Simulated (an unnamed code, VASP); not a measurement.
**Two plane-wave programs on Ti3Pt4**

```xyz
7
Lattice="3.1920 0.0000 0.0000 0.0000 3.1920 0.0000 0.0000 0.0000 26.5760" Properties=species:S:1:pos:R:3 pbc="T T T"
Pt    0.0000    0.0000    8.5000
Pt    0.0000    0.0000   11.6920
Pt    0.0000    0.0000   14.5500
Pt    0.0000    0.0000   17.4790
Ti    1.5960    1.5960   10.0960
Ti    1.5960    1.5960   13.1333
Ti    1.5960    1.5960   16.2433
```

Alike in both runs: task single point; functional LDA; k mesh 16 × 16 × 1; occupations gaussian, width 0.1 eV; no spin polarisation.

|  | VASP | unnamed code |
| --- | --- | --- |
| version | VASP 6.6.1 | unnamed code |
| potentials or method | VASP PAW LDA potentials, release 64 (Pt, Ti_sv), cutoff 400 eV | scalar-relativistic, plane waves, PAW |
| valence electrons in the cell | 76 | 108 |

The unnamed code gave:

```
gap on the k mesh at the Fermi level (eV) : none
rms of the force components (eV/Å)        : 0.596
```

Task: Which values does VASP return?

Result: gap on the k mesh at the Fermi level (eV): none; rms of the force components (eV/Å): 0.589.

LDA's correlation is that of Perdew and Zunger in VASP and of Perdew and Wang (1992) in the unnamed code. A gap of «none» marks a metal or a gap that the smearing closes. VASP's potentials hold 76 valence electrons a cell and the unnamed code's 108, so a difference there can come from the potentials and not from the codes. The unnamed code's warnings: published levels not confirmed, xc potential rough in thin density.

Neither program's run includes spin-orbit coupling.

How long it took:

- unnamed code: 172 s of wall time on 1 thread of an Arm Neoverse V2, started by `dft run input.yaml --threads 1 --pin off --max-ram 2211MiB --backend cpu --events-out ev --progress --plain --runs-dir out`.

Each run was timed once on a host shared with other jobs, which can slow it. A run may also have computed things that aren't shown. The unnamed code was a development build.
